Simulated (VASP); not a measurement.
# SnS2 (C2/m) in VASP: a series of runs

The runs below take SnS2 through single point, with PBE+D3(BJ).

Everything below comes from runs of VASP 6.6.1. Logs are shortened: lines on timing, memory, paths and dates and some standing lists are left out, and cuts for length are marked.

### 1 The cell of the first run

It takes space group C2/m (No. 12, monoclinic). Conventional cell: a = 6.229 Å, b = 3.670 Å, c = 5.800 Å, α = 90.00°, β = 90.00°, γ = 90.00°. Within 3.4 Å of Sn (site symmetry 2/m) lie 6 S at 2.55 to 2.57 Å. S (site symmetry m) has 3 Sn at 2.55 to 2.57 Å and 12 S at 3.52 to 3.67 Å within 3.7 Å.

### 2 Single point, PBE+D3(BJ) (strain -0.0200 x Voigt [0, 1, 0, 0, 0, 0])

The input, INCAR:

```
ALGO = Normal
EDIFF = 1E-6
ENCUT = 500
GGA = PE
GGA_COMPAT = False
ISIF = 2
ISMEAR = 0
IVDW = 12
LASPH = True
LCHARG = False
LREAL = False
LWAVE = False
NBANDS = 20
NELM = 120
PREC = Accurate
SIGMA = 0.05
```

The input, KPOINTS:

```
k-points
0
Gamma
  12 12 6
```

The input, POSCAR:

```
SnS2
1.0
    3.6697414776      0.0000000000      0.0000000000
   -1.8348707388      3.1145275580      0.0000000000
    0.0000000000      0.0000000000      5.7999210185
Sn S
1 2
Direct
    0.0000000000      0.0000000000      0.0000000000
    0.6666666667      0.3333333333      0.2548559188
    0.3333333333      0.6666666667      0.7451440812
```

Potentials or basis: VASP PAW PBE potentials, release 64 (Sn_d, S).

The run is started by

```console
$ cat potpaw_PBE.64/Sn_d/POTCAR potpaw_PBE.64/S/POTCAR > POTCAR
$ mpirun -np 1 vasp_std > vasp.out
```

OUTCAR:

```text
EDIFF = 1E-6
   ENCUT = 500
   GGA = PE
   ISIF = 2
   ISMEAR = 0
   IVDW = 12
   LASPH = True
   LREAL = False
   NELM = 120
   PREC = Accurate
 IVDW          = 12

 ion  position               nearest neighbor table
   1  0.000  0.000  0.000-   3 2.55   2 2.55   3 2.57   2 2.57   2 2.57   3 2.57
   2  0.667  0.333  0.255-   1 2.55   1 2.57   1 2.57
   3  0.333  0.667  0.745-   1 2.55   1 2.57   1 2.57

  Warning from LATTYP: Monoclinic adjustment (A1->A3, A2->A1, A3->A2)!
  LATTYP: Found a base centered orthorhombic cell.
 ALAT       =     3.6697414776
 B/A-ratio  =     1.6974097914
 C/A-ratio  =     1.5804712822

  Lattice vectors:

 A1 = (   1.8348707388,  -3.1145275580,   0.0000000000)
 A2 = (   1.8348707388,   3.1145275580,   0.0000000000)
 A3 = (   0.0000000000,   0.0000000000,   5.7999210185)

Analysis of symmetry for initial positions (statically):
=====================================================================
 Subroutine PRICEL returns:
 Original cell was already a primitive cell.

 Routine SETGRP: Setting up the symmetry group for a
 base centered orthorhombic supercell.

 Subroutine GETGRP returns: Found  4 space group operations
 (whereof  4 operations were pure point group operations)
 out of a pool of  8 trial point group operations.

The static configuration has the point symmetry C_2h.

Analysis of symmetry for dynamics (positions and initial velocities):
=====================================================================
 Subroutine PRICEL returns:
 Original cell was already a primitive cell.

 Routine SETGRP: Setting up the symmetry group for a
 base centered orthorhombic supercell.

 Subroutine GETGRP returns: Found  4 space group operations
 (whereof  4 operations were pure point group operations)
 out of a pool of  8 trial point group operations.

The dynamic configuration has the point symmetry C_2h.

 Subroutine INISYM returns: Found  4 space group operations
 (whereof  4 operations are pure point group operations),
 and found     1 'primitive' translations

----------------------------------------------------------------------------------------

                                     Primitive cell

  volume of cell :      66.2903

  direct lattice vectors                    reciprocal lattice vectors
     3.669741478  0.000000000  0.000000000     0.272498759  0.160537992  0.000000000
    -1.834870739  3.114527558  0.000000000     0.000000000  0.321075984  0.000000000
     0.000000000  0.000000000  5.799921019     0.000000000  0.000000000  0.172416141

  length of vectors
     3.669741478  3.614835064  5.799921019     0.316272068  0.321075984  0.172416141

  position of ions in fractional coordinates (direct lattice)
     0.000000000  0.000000000  0.000000000
     0.666666667  0.333333333  0.254855919
     0.333333333  0.666666667  0.745144081

  ion indices of the primitive-cell ions
   primitive index   ion index
                 1           1
                 2           2
                 3           3

----------------------------------------------------------------------------------------

 KPOINTS: k-points

Automatic generation of k-mesh.
 Grid dimensions read from file:
 generate k-points for:   12   12    6

 Generating k-lattice:

  Cartesian coordinates                     Fractional coordinates (reciprocal lattice)
     0.022708230  0.013378166  0.000000000     0.083333333  0.000000000  0.000000000
     0.000000000  0.026756332  0.000000000     0.000000000  0.083333333  0.000000000
     0.000000000  0.000000000  0.028736023     0.000000000  0.000000000  0.166666667

  Length of vectors
     0.026356006  0.026756332  0.028736023

  Shift w.r.t. Gamma in fractional coordinates (k-lattice)
     0.000000000  0.000000000  0.000000000

 Subroutine IBZKPT returns following result:
 ===========================================

 Found    242 irreducible k-points:

 Following reciprocal coordinates:
            Coordinates               Weight
  0.000000  0.000000  0.000000      1.000000
  0.083333 -0.000000  0.000000      4.000000
  0.166667 -0.000000  0.000000      4.000000
  0.250000 -0.000000  0.000000      4.000000
  0.333333 -0.000000  0.000000      4.000000
  0.416667 -0.000000  0.000000      4.000000
[... 16 lines left out ...]
  0.333333  0.166667  0.000000      4.000000
  0.416667  0.166667  0.000000      4.000000
 [... further k-points ...]
   k-points           NKPTS =    242   k-points in BZ     NKDIM =    242   number of bands    NBANDS=     20
   number of dos      NEDOS =    301   number of ions     NIONS =      3
   total plane-waves  NPLWV =  32928
   dimension x,y,z NGX =    28 NGY =   28 NGZ =   42
   dimension x,y,z NGXF=    56 NGYF=   56 NGZF=   84
   ions per type =               1   2
   NGX,Y,Z   is equivalent  to a cutoff of  12.68, 12.88, 12.04 a.u.
   NGXF,Y,Z  is equivalent  to a cutoff of  25.37, 25.75, 24.08 a.u.
 SYSTEM =  unknown system
   PREC   = accura    normal or accurate (medium, high low for compatibility)
   ISTART =      0    job   : 0-new  1-cont  2-samecut
   ICHARG =      2    charge: 1-file 2-atom 10-const
   ISPIN  =      1    spin polarized calculation?
   LNONCOLLINEAR =      F non collinear calculations
   LSORBIT =      F    spin-orbit coupling
   LASPH  =      T    aspherical Exc in radial PAW
   ENCUT  =  500.0 eV  36.75 Ry    6.06 a.u.   6.69  6.59 10.57*2*pi/ulx,y,z
   NELM   =    120;   NELMIN=  2; NELMDL= -5     # of ELM steps
   EDIFF  = 0.1E-05   stopping-criterion for ELM
   LREAL  =      F    real-space projection
   EDIFFG = 0.1E-04   stopping-criterion for IOM
   NSW    =      0    number of steps for IOM
   IBRION =     -1    ionic relax: 0-MD 1-quasi-New 2-CG
   NFREE  =      0    steps in history (QN), initial steepest desc. (CG)
   ISIF   =      2    stress and relaxation
   ISYM   =      2    0-nonsym 1-usesym 2-fastsym
   POTIM  = 0.5000    time-step for ionic-motion
   TEBEG  =    0.0;   TEEND  =   0.0 temperature during run
   PSTRESS=    0.0 pullay stress
   NELECT =      26.0000    total number of electrons
   NUPDOWN=      -1.0000    fix difference up-down
   EMIN   =  10.00;   EMAX   =-10.00  energy-range for DOS
   EFERMI =   0.00;   METHOD = LEGACY
   ISMEAR =     0;   SIGMA  =   0.05  broadening in eV -4-tet -1-fermi 0-gaus
   EFERMI_NEDOS =   21; number of points for ismear=-14 and -15
   IALGO  =     38    algorithm
   IMIX   =      4    mixing-type and parameters
     AMIX     =   0.40;   BMIX     =  1.00
     AMIX_MAG =   1.60;   BMIX_MAG =  1.00
  volume/ion in A,a.u.               =      22.10       149.12
  Fermi-wavevector in a.u.,A,eV,Ry     =   1.198347  2.264548 19.538460  1.436036
  Thomas-Fermi vector in A             =   2.334239
   LORBIT       =      0    0 simple, 1 ext, 2 COOP (PROOUT), +10 PAW based schemes
   GGA     = PE    functional components
   LHFCALC =     F    Hartree Fock is set to
   AEXX    =    0.0000 exact exchange contribution
   IVDW    =    12    specifies the selected vdW correction
   LEPSILON=     F    determine dielectric tensor
   LRPA    =     F    only Hartree local field effects (RPA)
 non-spin polarized calculation
 Gauss-broadening in eV      SIGMA  =   0.05
  energy-cutoff  :      500.00
  volume of cell :       66.29
 maximum number of plane-waves:      1713
   NGX = 13   NGY = 13   NGZ = 21

 number of electron      25.9999998 magnetization

 Free energy of the ion-electron system (eV)
  ---------------------------------------------------
  ext. energy  EPLUGINS =         0.00000000
  ---------------------------------------------------
  free energy    TOTEN  =       -13.12027705 eV

  energy without entropy =      -13.12027705  energy(sigma->0) =      -13.12027705

 E-fermi :   5.3272     XC(G=0):  -9.7597

 val. band max:        5.0627877032   @ k =  -0.1667   0.0833   0.0000
 cond. band min:       6.3016504996   @ k =   0.0000  -0.4167   0.3333
 fundamental gap:      1.2388627964
 Fermi energy:         5.3271743906

 k-point     1 :       0.0000    0.0000    0.0000
  band No.  band energies     occupation
      1     -15.9724      2.00000
      2     -15.9620      2.00000
      3     -15.9211      2.00000
      4     -15.8963      2.00000
      5     -15.8903      2.00000
      6      -8.8951      2.00000
[... 12 lines left out ...]
     19      14.4461      0.00000
     20      14.7391      0.00000

 k-point     2 :       0.0833   -0.0000    0.0000
  band No.  band energies     occupation
      1     -15.9751      2.00000
      2     -15.9592      2.00000
      3     -15.9176      2.00000
      4     -15.8977      2.00000
      5     -15.8920      2.00000
      6      -8.8167      2.00000
[... 12 lines left out ...]
     19      14.1679      0.00000
     20      14.7460      0.00000

 k-point     3 :       0.1667   -0.0000    0.0000
  band No.  band energies     occupation
      1     -15.9874      2.00000
      2     -15.9492      2.00000
      3     -15.9098      2.00000
      4     -15.9021      2.00000
      5     -15.8919      2.00000
      6      -8.5855      2.00000
[... 12 lines left out ...]
     19      13.9096      0.00000
     20      14.8808      0.00000

 k-point     4 :       0.2500   -0.0000    0.0000
  band No.  band energies     occupation
      1     -16.0069      2.00000
      2     -15.9381      2.00000
      3     -15.9157      2.00000
      4     -15.8918      2.00000
      5     -15.8858      2.00000
      6      -8.2151      2.00000
[... 429 lines left out ...]
 k-point    23 :       0.3333    0.1667    0.0000
  band No.  band energies     occupation
      1     -16.0267      2.00000
      2     -15.9482      2.00000
      3     -15.9197      2.00000
      4     -15.8822      2.00000
      5     -15.8577      2.00000
      6      -7.0452      2.00000
[... 12 lines left out ...]
     19      13.8874      0.00000
     20      15.7139      0.00000

 k-point    24 :       0.4167    0.1667    0.0000
  band No.  band energies     occupation
      1     -16.0289      2.00000
      2     -15.9499      2.00000
      3     -15.9200      2.00000
      4     -15.8731      2.00000
      5     -15.8625      2.00000
      6      -6.7831      2.00000
[... 12 lines left out ...]
     19      14.6924      0.00000
     20      15.6750      0.00000

 [... further k-points ...]

------------------------ aborting loop because EDIFF is reached ----------------------------------------

 Edisp (eV)   -1.00646

 E8    (eV) :    -0.4113

  FORCE on cell =-STRESS in cart. coord.  units (eV):
  Direction    XX          YY          ZZ          XY          YZ          ZX
  --------------------------------------------------------------------------------------
  -------------------------------------------------------------------------------------
  Total       0.38889     1.20999     0.43755     0.00000    -0.06458     0.00000
  in kB       9.39907    29.24428    10.57520     0.00000    -1.56085     0.00000
  external pressure =       16.41 kB  Pullay stress =        0.00 kB

 VOLUME and BASIS-vectors are now :
 -----------------------------------------------------------------------------
  energy-cutoff  :      500.00
  volume of cell :       66.29
      direct lattice vectors                 reciprocal lattice vectors
     3.669741478  0.000000000  0.000000000     0.272498759  0.160537992  0.000000000
    -1.834870739  3.114527558  0.000000000     0.000000000  0.321075984  0.000000000
     0.000000000  0.000000000  5.799921019     0.000000000  0.000000000  0.172416141

 POSITION                                       TOTAL-FORCE (eV/Angst)
 -----------------------------------------------------------------------------------
      0.00000      0.00000      0.00000         0.000000      0.000000      0.000000
      1.83487      1.03818      1.47814         0.000000     -0.019436      0.124271
     -0.00000      2.07635      4.32178         0.000000      0.019436     -0.124271
 -----------------------------------------------------------------------------------
    total drift:                                0.000000     -0.000000     -0.000000

  FREE ENERGIE OF THE ION-ELECTRON SYSTEM (eV)
  ---------------------------------------------------
  free  energy   TOTEN  =       -14.1267417241 eV

  energy  without entropy=      -14.1267417241  energy(sigma->0) =      -14.12674172
```

It took 2.4 min on 1 thread of Oxide Virtual Turin-like, shared host; peak memory 0.36 GiB.

What came out:

```yaml
Free_energy: -14.1267 eV
Pressure: 1.6 GPa
Largest_force: 0.126 eV/Å
Band_gap_on_the_k_mesh: 1.24 eV (least direct gap 1.93 eV)
Dispersion_energy_per_atom: -0.335 eV
```

Forces in eV/Å, atoms in the order of the input:
```
Sn   0.000  0.000  0.000
S    0.000 -0.019  0.124
S    0.000  0.019 -0.124
```

Stress tensor (GPa, compression positive):
```
 0.94  0.00  0.00
 0.00  2.92 -0.16
 0.00 -0.16  1.06
```

Levels at points of the mesh, in eV from the valence-band top:
```
           k point  band 11  band 12  band 13  band 14  band 15  band 16
(0.00, 0.00, 0.00)    -0.50    -0.40    -0.03     1.91     3.60     5.30
(0.50, 0.00, 0.00)    -2.56    -1.23    -0.31     1.76     4.48     5.80
(0.00, 0.50, 0.00)    -2.76    -1.21    -0.43     1.56     4.24     5.75
(0.00, 0.00, 0.50)    -0.76    -0.33    -0.23     3.16     3.68     5.00
(0.50, 0.00, 0.50)    -1.89    -0.84    -0.72     1.45     4.62     5.42
(0.00, 0.50, 0.50)    -1.89    -0.88    -0.86     1.37     4.51     5.40
```

Caveat: the cell differs from its parent crystal (strain -0.0200 x Voigt [0, 1, 0, 0, 0, 0]); spin-orbit coupling is left out, which moves the levels of the heavy elements. A k mesh can miss the band edges.

### 3 Single point, PBE+D3(BJ) (strain -0.0100 x Voigt [0, 1, 0, 0, 0, 0])

The input, INCAR:

```
SYSTEM = SnS2
PREC = Accurate
ENCUT = 500
EDIFF = 1E-6
ISMEAR = 0
SIGMA = 0.05
LREAL = .False.
LASPH = .True.
NELM = 120
ALGO = Normal
ISIF = 2
LWAVE = .False.
LCHARG = .False.
GGA = PE
IVDW = 12
NBANDS = 20
GGA_COMPAT = .False.
```

The input, KPOINTS:

```
regular mesh
0
Gamma
  12 12 6
  0 0 0
```

Edit POSCAR of step 2 so:

```diff
@@ -3,3 +3,3 @@
     3.6697414776      0.0000000000      0.0000000000
-   -1.8348707388      3.1145275580      0.0000000000
+   -1.8348707388      3.1463084515      0.0000000000
     0.0000000000      0.0000000000      5.7999210185
```

Potentials or basis: VASP PAW PBE potentials, release 64 (Sn_d, S).

The run is started by

```console
$ cat potpaw_PBE.64/Sn_d/POTCAR potpaw_PBE.64/S/POTCAR > POTCAR
$ mpirun -np 1 vasp_std > vasp.out
```

Run time: 3.1 min. Hardware: 1 thread of Oxide Virtual Turin-like, shared host; peak memory 0.36 GiB.

Results (log left out):

* Free energy: -14.1359 eV
* Pressure: 0.7 GPa
* Largest force: 0.056 eV/Å
* Band gap on the k mesh: 1.25 eV (least direct gap 1.83 eV)
* Dispersion energy per atom: -0.332 eV

Forces in eV/Å, atoms in the order of the input:
```
Sn   0.000  0.000  0.000
S    0.000 -0.007  0.056
S    0.000  0.007 -0.056
```

Stress tensor (GPa, compression positive):
```
 0.38  0.00  0.00
 0.00  1.35 -0.06
 0.00 -0.06  0.48
```

Levels at points of the mesh, in eV from the valence-band top:
| k point | band 11 | band 12 | band 13 | band 14 | band 15 | band 16 |
| --- | --- | --- | --- | --- | --- | --- |
| (0.00, 0.00, 0.00) | -0.50 | -0.45 | -0.02 | 1.82 | 3.56 | 5.31 |
| (0.50, 0.00, 0.00) | -2.60 | -1.21 | -0.34 | 1.69 | 4.41 | 5.80 |
| (0.00, 0.50, 0.00) | -2.69 | -1.20 | -0.40 | 1.60 | 4.30 | 5.77 |
| (0.00, 0.00, 0.50) | -0.80 | -0.33 | -0.28 | 3.06 | 3.64 | 5.01 |
| (0.50, 0.00, 0.50) | -1.87 | -0.84 | -0.76 | 1.42 | 4.60 | 5.42 |
| (0.00, 0.50, 0.50) | -1.86 | -0.86 | -0.82 | 1.37 | 4.55 | 5.41 |

Caveat: the cell differs from its parent crystal (strain -0.0100 x Voigt [0, 1, 0, 0, 0, 0]); spin-orbit coupling is left out, which moves the levels of the heavy elements.

### 4 Single point, PBE+D3(BJ)

This run uses another cell than the first one, of 22.32 Å³/atom.

The input, INCAR:

```
SYSTEM = SnS2
  PREC = Accurate
  ENCUT = 500
  EDIFF = 1E-6
  ISMEAR = -4
  SIGMA = 0.05
  LREAL = .FALSE.
  LASPH = .TRUE.
  NELM = 120
  ALGO = Normal
  ISIF = 2
  LWAVE = .FALSE.
  LCHARG = .FALSE.
  GGA = PE
  IVDW = 12
  NBANDS = 20
  GGA_COMPAT = .FALSE.
```

The input, KPOINTS:

```
Automatic mesh
0
G
  12 12 6
  0 0 0
```

POSCAR is that of step 3.

The run is started by

```console
$ cat potpaw_PBE.64/Sn_d/POTCAR potpaw_PBE.64/S/POTCAR > POTCAR
$ mpirun -np 1 vasp_std > vasp.out
```

Wall time 3.3 min (1 thread of Oxide Virtual Turin-like, shared host); peak memory 0.37 GiB.

Results (log left out):

* Free energy: -14.1359 eV
* Pressure: 0.7 GPa
* Largest force: 0.056 eV/Å
* Band gap on the k mesh: 1.25 eV (least direct gap 1.83 eV)
* Dispersion energy per atom: -0.332 eV

Forces on the atoms (eV/Å):
```
Sn   0.000  0.000  0.000
S    0.000 -0.007  0.056
S    0.000  0.007 -0.056
```

Stress tensor (GPa, compression positive):
```
 0.38  0.00  0.00
 0.00  1.35 -0.06
 0.00 -0.06  0.48
```

Levels at points of the mesh, in eV from the valence-band top:
```tsv
k point	band 9	band 10	band 11	band 12	band 13	band 14	band 15	band 16	band 17	band 18
(0.00, 0.00, 0.00)	-0.73	-0.70	-0.50	-0.45	-0.02	1.82	3.56	5.31	5.43	8.95
(0.50, 0.00, 0.00)	-4.40	-2.92	-2.60	-1.21	-0.34	1.69	4.41	5.80	5.98	7.53
(0.00, 0.50, 0.00)	-4.40	-2.88	-2.69	-1.20	-0.40	1.60	4.30	5.77	5.88	7.57
(0.00, 0.00, 0.50)	-2.09	-0.84	-0.80	-0.33	-0.28	3.06	3.64	5.01	5.12	8.54
(0.50, 0.00, 0.50)	-4.93	-2.40	-1.87	-0.84	-0.76	1.42	4.60	5.42	6.35	6.88
(0.00, 0.50, 0.50)	-4.93	-2.49	-1.86	-0.86	-0.82	1.37	4.55	5.41	6.36	6.80
```

Caveat: spin-orbit coupling is left out, which moves the levels of the heavy elements.

### 5 The runs side by side

```tsv
cell	smearing	gap on the mesh (eV)	pressure (GPa)	largest force (eV/Å)
a = 3.670, b = 3.615, c = 5.800 Å, angles 90.0, 90.0, 120.5°, 3 atoms	gaussian 0.05 eV	1.24	1.6	0.13
a = 3.670, b = 3.642, c = 5.800 Å, angles 90.0, 90.0, 120.2°, 3 atoms	gaussian 0.05 eV	1.25	0.7	0.06
a = 3.670, b = 3.642, c = 5.800 Å, angles 90.0, 90.0, 120.2°, 3 atoms	tetrahedron	1.25	0.7	0.06
```

Alike in all rows: task single point; level PBE+D3(BJ); potentials or basis VASP PAW PBE potentials, release 64 (Sn_d, S); no spin polarisation; k mesh 12 × 12 × 6; cutoff (eV) 500.

Caveats: spin-orbit coupling is left out, which moves the levels of the heavy elements.

Total energies depend on the potentials used, so only differences within one code and one set of settings carry meaning.
